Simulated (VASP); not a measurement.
# F: single point with PBE

The system is F.

```
F
1.0
    -1.20361    1.20361    1.20361
     1.20361   -1.20361    1.20361
     1.20361    1.20361   -1.20361
F
1
Direct
  0.00000 0.00000 0.00000
```

```
Program                : VASP 6.6.1
Task                   : single point
Functional             : PBE
Potentials or basis    : VASP PAW PBE potentials, release 64 (F)
Cutoff                 : 600 eV
k mesh                 : 21 × 21 × 21
Occupations            : fermi-dirac, width 0.08 eV
Spin                   : no spin polarisation
Dipole correction      : no
Further INCAR settings : ALGO = Normal; EDIFF = 1e-06; NBANDS = 10
```

```yaml
Pressure: 52.1 GPa
Band_gap_on_the_k_mesh: zero (an odd number of electrons rules out a gap without spin polarisation)
```

Levels at points of the mesh, in eV from the Fermi level:
```
           k point  band 1  band 2  band 3  band 4  band 5  band 6  band 7  band 8  band 9
(0.00, 0.00, 0.00)  -24.86    0.80    0.80    0.80   17.93   41.45   41.45   41.45   45.43
```

Run time: 13 s on 1 thread of AMD EPYC 7R13 Processor (Zen 3), on a shared host, peak memory 0.1 GiB.

Caveat: the cell stands under pressure; the nearest neighbours stand farther apart than a usual bond; an odd number of electrons without spin polarisation forces a metal; a magnetic or distorted state may lie lower.
